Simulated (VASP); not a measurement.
# BaF2 (Pnma) in VASP: single point with PBE

Aim: the single point of BaF2 with PBE.

Everything below comes from runs of VASP 6.6.1. Logs are shortened: lines on timing, memory, paths and dates and some standing lists are left out, and cuts for length are marked.

**1. The cell of the first run**

The structure is orthorhombic, space group Pnma (No. 62). The conventional cell has a = 6.714 Å, b = 4.053 Å, c = 7.979 Å, α = 90.00°, β = 90.00°, γ = 90.00°. Within 3.4 Å of Ba (site symmetry m) lie 9 F at 2.61 to 3.02 Å. F (site symmetry m) has 5 Ba at 2.73 to 3.02 Å and 10 F at 3.10 to 3.59 Å within 3.6 Å. F (site symmetry m) has 4 Ba at 2.61 to 2.66 Å and 8 F at 3.00 to 3.27 Å within 3.4 Å.

**2. Single point, PBE**

The input, INCAR:

```
SYSTEM = BaF2
  PREC = Accurate
  ENCUT = 600
  EDIFF = 1E-6
  ISMEAR = 0
  SIGMA = 0.1
  LREAL = .FALSE.
  LASPH = .TRUE.
  NELM = 120
  ALGO = Normal
  ISIF = 2
  LWAVE = .FALSE.
  LCHARG = .FALSE.
  GGA = PE
  NBANDS = 60
  GGA_COMPAT = .FALSE.
```

The input, KPOINTS:

```
regular mesh
0
G
  4 4 2
  0 0 0
```

The input, POSCAR:

```
BaF2
1.0
    6.7135266200      0.0000000000      0.0000000000
    0.0000000000      4.0526089100      0.0000000000
    0.0000000000      0.0000000000      7.9785111900
Ba F
4 8
Direct
    0.2491609600      0.7500000000      0.1167905900
    0.2508390400      0.2500000000      0.6167905900
    0.7508390400      0.2500000000      0.8832094100
    0.7491609600      0.7500000000      0.3832094100
    0.0304082600      0.2500000000      0.3295860700
    0.6423202700      0.2500000000      0.5693078000
    0.9695917400      0.7500000000      0.6704139300
    0.3576797300      0.7500000000      0.4306922000
    0.4695917400      0.7500000000      0.8295860700
    0.8576797300      0.7500000000      0.0693078000
    0.1423202700      0.2500000000      0.9306922000
    0.5304082600      0.2500000000      0.1704139300
```

Potentials or basis: VASP PAW PBE potentials, release 64 (Ba_sv, F).

The run is started by

```console
cat potpaw_PBE.64/Ba_sv/POTCAR potpaw_PBE.64/F/POTCAR > POTCAR
mpirun -np 1 vasp_std > vasp.out
```

OUTCAR:

```text
SYSTEM = BaF2
   PREC = Accurate
   ENCUT = 600
   EDIFF = 1E-6
   ISMEAR = 0
   LREAL = .FALSE.
   LASPH = .TRUE.
   NELM = 120
   ISIF = 2
   GGA = PE

 ion  position               nearest neighbor table
   1  0.249  0.750  0.117-   8 2.61  11 2.61  11 2.61  10 2.66   9 2.73  12 2.80  12 2.80   5 3.02
                             5 3.02   4 3.97   4 3.97   3 4.33   3 4.33   3 4.35   3 4.35   2 4.47
   2  0.251  0.250  0.617-  11 2.61   8 2.61   8 2.61   6 2.66   5 2.73   7 2.80   7 2.80   9 3.02
                             9 3.02   3 3.97   3 3.97   4 4.33   4 4.33   4 4.35   4 4.35   1 4.47
   3  0.751  0.250  0.883-   6 2.61  10 2.61  10 2.61  11 2.66  12 2.73   9 2.80   9 2.80   7 3.02
                             7 3.02   2 3.97   2 3.97   1 4.33   1 4.33   1 4.35   1 4.35   4 4.47
   4  0.749  0.750  0.383-  10 2.61   6 2.61   6 2.61   8 2.66   7 2.73   5 2.80   5 2.80  12 3.02
                            12 3.02   1 3.97   1 3.97   2 4.33   2 4.33   2 4.35   2 4.35   3 4.47
   5  0.030  0.250  0.330-   2 2.73   4 2.80   4 2.80   1 3.02   1 3.02
   6  0.642  0.250  0.569-   3 2.61   4 2.61   4 2.61   2 2.66
   7  0.970  0.750  0.670-   4 2.73   2 2.80   2 2.80   3 3.02   3 3.02
   8  0.358  0.750  0.431-   1 2.61   2 2.61   2 2.61   4 2.66
   9  0.470  0.750  0.830-   1 2.73   3 2.80   3 2.80   2 3.02   2 3.02
  10  0.858  0.750  0.069-   4 2.61   3 2.61   3 2.61   1 2.66
  11  0.142  0.250  0.931-   2 2.61   1 2.61   1 2.61   3 2.66
  12  0.530  0.250  0.170-   3 2.73   1 2.80   1 2.80   4 3.02   4 3.02

  LATTYP: Found a simple orthorhombic cell.
 ALAT       =     4.0526089100
 B/A-ratio  =     1.6565937570
 C/A-ratio  =     1.9687345528

  Lattice vectors:

 A1 = (   0.0000000000,  -4.0526089100,   0.0000000000)
 A2 = (   6.7135266200,   0.0000000000,   0.0000000000)
 A3 = (   0.0000000000,   0.0000000000,   7.9785111900)

Analysis of symmetry for initial positions (statically):
=====================================================================
 Subroutine PRICEL returns:
 Original cell was already a primitive cell.

 Routine SETGRP: Setting up the symmetry group for a
 simple orthorhombic supercell.

 Subroutine GETGRP returns: Found  8 space group operations
 (whereof  2 operations were pure point group operations)
 out of a pool of  8 trial point group operations.

The static configuration has the point symmetry S_2 .
 The point group associated with its full space group is D_2h.

Analysis of symmetry for dynamics (positions and initial velocities):
=====================================================================
 Subroutine PRICEL returns:
 Original cell was already a primitive cell.

 Routine SETGRP: Setting up the symmetry group for a
 simple orthorhombic supercell.

 Subroutine GETGRP returns: Found  8 space group operations
 (whereof  2 operations were pure point group operations)
 out of a pool of  8 trial point group operations.

The dynamic configuration has the point symmetry S_2 .
 The point group associated with its full space group is D_2h.

 Subroutine INISYM returns: Found  8 space group operations
 (whereof  2 operations are pure point group operations),
 and found     1 'primitive' translations

----------------------------------------------------------------------------------------

                                     Primitive cell

  volume of cell :     217.0737

  direct lattice vectors                    reciprocal lattice vectors
     6.713526620  0.000000000  0.000000000     0.148953010  0.000000000  0.000000000
     0.000000000  4.052608910  0.000000000     0.000000000  0.246754627  0.000000000
     0.000000000  0.000000000  7.978511190     0.000000000  0.000000000  0.125336667

  length of vectors
     6.713526620  4.052608910  7.978511190     0.148953010  0.246754627  0.125336667

  position of ions in fractional coordinates (direct lattice)
     0.249160960  0.750000000  0.116790590
     0.250839040  0.250000000  0.616790590
     0.750839040  0.250000000  0.883209410
     0.749160960  0.750000000  0.383209410
     0.030408260  0.250000000  0.329586070
     0.642320270  0.250000000  0.569307800
     0.969591740  0.750000000  0.670413930
     0.357679730  0.750000000  0.430692200
     0.469591740  0.750000000  0.829586070
     0.857679730  0.750000000  0.069307800
     0.142320270  0.250000000  0.930692200
     0.530408260  0.250000000  0.170413930

[... 26 lines left out ...]
     0.037238253  0.000000000  0.000000000     0.250000000  0.000000000  0.000000000
     0.000000000  0.061688657  0.000000000     0.000000000  0.250000000  0.000000000
     0.000000000  0.000000000  0.062668333     0.000000000  0.000000000  0.500000000

  Length of vectors
     0.037238253  0.061688657  0.062668333

  Shift w.r.t. Gamma in fractional coordinates (k-lattice)
     0.000000000  0.000000000  0.000000000

 Subroutine IBZKPT returns following result:
 ===========================================

 Found     18 irreducible k-points:

 Following reciprocal coordinates:
            Coordinates               Weight
  0.000000  0.000000  0.000000      1.000000
  0.250000  0.000000  0.000000      2.000000
  0.500000  0.000000  0.000000      1.000000
  0.000000  0.250000  0.000000      2.000000
  0.250000  0.250000  0.000000      4.000000
  0.500000  0.250000  0.000000      2.000000
[... 10 lines left out ...]
  0.250000  0.500000  0.500000      2.000000
  0.500000  0.500000  0.500000      1.000000
   k-points           NKPTS =     18   k-points in BZ     NKDIM =     18   number of bands    NBANDS=     60
   number of dos      NEDOS =    301   number of ions     NIONS =     12
   total plane-waves  NPLWV = 110592
   dimension x,y,z NGX =    54 NGY =   32 NGZ =   64
   dimension x,y,z NGXF=   108 NGYF=   64 NGZF=  128
   ions per type =               4   8
   NGX,Y,Z   is equivalent  to a cutoff of  13.37, 13.13, 13.34 a.u.
   NGXF,Y,Z  is equivalent  to a cutoff of  26.74, 26.25, 26.67 a.u.
 SYSTEM =  BaF2
   PREC   = accura    normal or accurate (medium, high low for compatibility)
   ISTART =      0    job   : 0-new  1-cont  2-samecut
   ICHARG =      2    charge: 1-file 2-atom 10-const
   ISPIN  =      1    spin polarized calculation?
   LNONCOLLINEAR =      F non collinear calculations
   LSORBIT =      F    spin-orbit coupling
   LASPH  =      T    aspherical Exc in radial PAW
   ENCUT  =  600.0 eV  44.10 Ry    6.64 a.u.  13.41  8.09 15.94*2*pi/ulx,y,z
   NELM   =    120;   NELMIN=  2; NELMDL= -5     # of ELM steps
   EDIFF  = 0.1E-05   stopping-criterion for ELM
   LREAL  =      F    real-space projection
   EDIFFG = 0.1E-04   stopping-criterion for IOM
   NSW    =      0    number of steps for IOM
   IBRION =     -1    ionic relax: 0-MD 1-quasi-New 2-CG
   NFREE  =      0    steps in history (QN), initial steepest desc. (CG)
   ISIF   =      2    stress and relaxation
   ISYM   =      2    0-nonsym 1-usesym 2-fastsym
   POTIM  = 0.5000    time-step for ionic-motion
   TEBEG  =    0.0;   TEEND  =   0.0 temperature during run
   PSTRESS=    0.0 pullay stress
   NELECT =      96.0000    total number of electrons
   NUPDOWN=      -1.0000    fix difference up-down
   EMIN   =  10.00;   EMAX   =-10.00  energy-range for DOS
   EFERMI =   0.00;   METHOD = LEGACY
   ISMEAR =     0;   SIGMA  =   0.10  broadening in eV -4-tet -1-fermi 0-gaus
   EFERMI_NEDOS =   21; number of points for ismear=-14 and -15
   IALGO  =     38    algorithm
   IMIX   =      4    mixing-type and parameters
     AMIX     =   0.40;   BMIX     =  1.00
     AMIX_MAG =   1.60;   BMIX_MAG =  1.00
  volume/ion in A,a.u.               =      18.09       122.07
  Fermi-wavevector in a.u.,A,eV,Ry     =   1.247277  2.357011 21.166573  1.555699
  Thomas-Fermi vector in A             =   2.381416
   LORBIT       =      0    0 simple, 1 ext, 2 COOP (PROOUT), +10 PAW based schemes
   GGA     = PE    functional components
   LHFCALC =     F    Hartree Fock is set to
   AEXX    =    0.0000 exact exchange contribution
   IVDW    =     0    specifies the selected vdW correction
   LEPSILON=     F    determine dielectric tensor
   LRPA    =     F    only Hartree local field effects (RPA)
 non-spin polarized calculation
 Gauss-broadening in eV      SIGMA  =   0.10
  energy-cutoff  :      600.00
  volume of cell :      217.07
 maximum number of plane-waves:      7280
 NGX is ok and might be reduce to    54
   NGX = 27   NGY = 17   NGZ = 31

 number of electron      96.0000043 magnetization

 Free energy of the ion-electron system (eV)
  ---------------------------------------------------
  ext. energy  EPLUGINS =         0.00000000
  ---------------------------------------------------
  free energy    TOTEN  =       -67.98012625 eV

  energy without entropy =      -67.98012625  energy(sigma->0) =      -67.98012625

 E-fermi :  -0.8787     XC(G=0):  -9.3222

 val. band max:       -1.4183122765   @ k =   0.0000   0.0000   0.0000
 cond. band min:       5.6176368994   @ k =   0.0000   0.0000   0.0000
 fundamental gap:      7.0359491759
 Fermi energy:        -0.8787410898

 k-point     1 :       0.0000    0.0000    0.0000
  band No.  band energies     occupation
      1     -24.8555      2.00000
      2     -24.6118      2.00000
      3     -24.5909      2.00000
      4     -24.5846      2.00000
      5     -21.0485      2.00000
      6     -20.9408      2.00000
[... 1123 lines left out ...]
     59       8.4738      0.00000
     60       8.4738      0.00000

------------------------ aborting loop because EDIFF is reached ----------------------------------------

  FORCE on cell =-STRESS in cart. coord.  units (eV):
  Direction    XX          YY          ZZ          XY          YZ          ZX
  --------------------------------------------------------------------------------------
  -------------------------------------------------------------------------------------
  Total        2.8385895      2.7265624      2.6338411      0.0000000      0.0000000      0.0000000
  in kB       20.9510551     20.1242057     19.4398486      0.0000000      0.0000000      0.0000000
  external PRESSURE =      20.1717032 kB  Pullay stress =       0.0000000 kB

 VOLUME and BASIS-vectors are now :
 -----------------------------------------------------------------------------
  energy-cutoff  :      600.00
  volume of cell :      217.07
      direct lattice vectors                 reciprocal lattice vectors
     6.713526620  0.000000000  0.000000000     0.148953010  0.000000000  0.000000000
     0.000000000  4.052608910  0.000000000     0.000000000  0.246754627  0.000000000
     0.000000000  0.000000000  7.978511190     0.000000000  0.000000000  0.125336667

 POSITION                                       TOTAL-FORCE (eV/Angst)
 -----------------------------------------------------------------------------------
      1.67275      3.03946      0.93182         0.003959     -0.000000     -0.030212
      1.68401      1.01315      4.92107        -0.003959     -0.000000     -0.030212
      5.04078      1.01315      7.04670        -0.003959     -0.000000      0.030212
      5.02951      3.03946      3.05744         0.003959     -0.000000      0.030212
      0.20415      1.01315      2.62961        -0.001123      0.000000      0.023788
      4.31223      1.01315      4.54223         0.008585     -0.000000     -0.000812
      6.50938      3.03946      5.34891         0.001123     -0.000000     -0.023788
      2.40129      3.03946      3.43628        -0.008585      0.000000      0.000812
      3.15262      3.03946      6.61886         0.001123     -0.000000      0.023788
      5.75806      3.03946      0.55297        -0.008585      0.000000     -0.000812
      0.95547      1.01315      7.42554         0.008585     -0.000000      0.000812
      3.56091      1.01315      1.35965        -0.001123     -0.000000     -0.023788
 -----------------------------------------------------------------------------------
    total drift:                                0.000000      0.000000      0.000000

  FREE ENERGIE OF THE ION-ELECTRON SYSTEM (eV)
  ---------------------------------------------------
  free  energy   TOTEN  =       -67.9801262477 eV

  energy  without entropy=      -67.9801262477  energy(sigma->0) =      -67.98012625
```

Run time: 12 min. Hardware: 1 thread of Intel Xeon 8259CL, shared host; peak memory 0.45 GiB.

What came out:

```yaml
Free_energy: -67.9801 eV
Pressure: 2.0 GPa
Largest_force: 0.030 eV/Å
Band_gap_on_the_k_mesh: 7.04 eV
```

Forces in eV/Å, atoms in the order of the input:
```
Ba   0.004  0.000 -0.030
Ba  -0.004  0.000 -0.030
Ba  -0.004  0.000  0.030
Ba   0.004  0.000  0.030
F   -0.001  0.000  0.024
F    0.009  0.000 -0.001
F    0.001  0.000 -0.024
F   -0.009  0.000  0.001
F    0.001  0.000  0.024
F   -0.009  0.000 -0.001
F    0.009  0.000  0.001
F   -0.001  0.000 -0.024
```

Levels at points of the mesh, in eV from the valence-band top:
```
           k point  band 46  band 47  band 48  band 49  band 50  band 51
(0.00, 0.00, 0.00)    -0.06    -0.05     0.00     7.04     7.04     7.85
(0.50, 0.00, 0.00)    -0.29    -0.09    -0.09     7.78     7.78     8.02
(0.00, 0.50, 0.00)    -0.22    -0.15    -0.15     7.99     7.99     8.56
(0.50, 0.50, 0.00)    -0.23    -0.23    -0.23     8.43     8.43     8.43
(0.00, 0.00, 0.50)    -0.18    -0.11    -0.11     7.64     7.64     7.94
(0.50, 0.00, 0.50)    -0.18    -0.18    -0.18     7.93     7.93     8.35
(0.00, 0.50, 0.50)    -0.30    -0.25    -0.25     7.87     7.87     8.24
(0.50, 0.50, 0.50)    -0.15    -0.15    -0.15     8.31     8.31     8.31
```

Caveat: spin-orbit coupling is left out, which moves the levels of the heavy elements. A k mesh can miss the band edges.
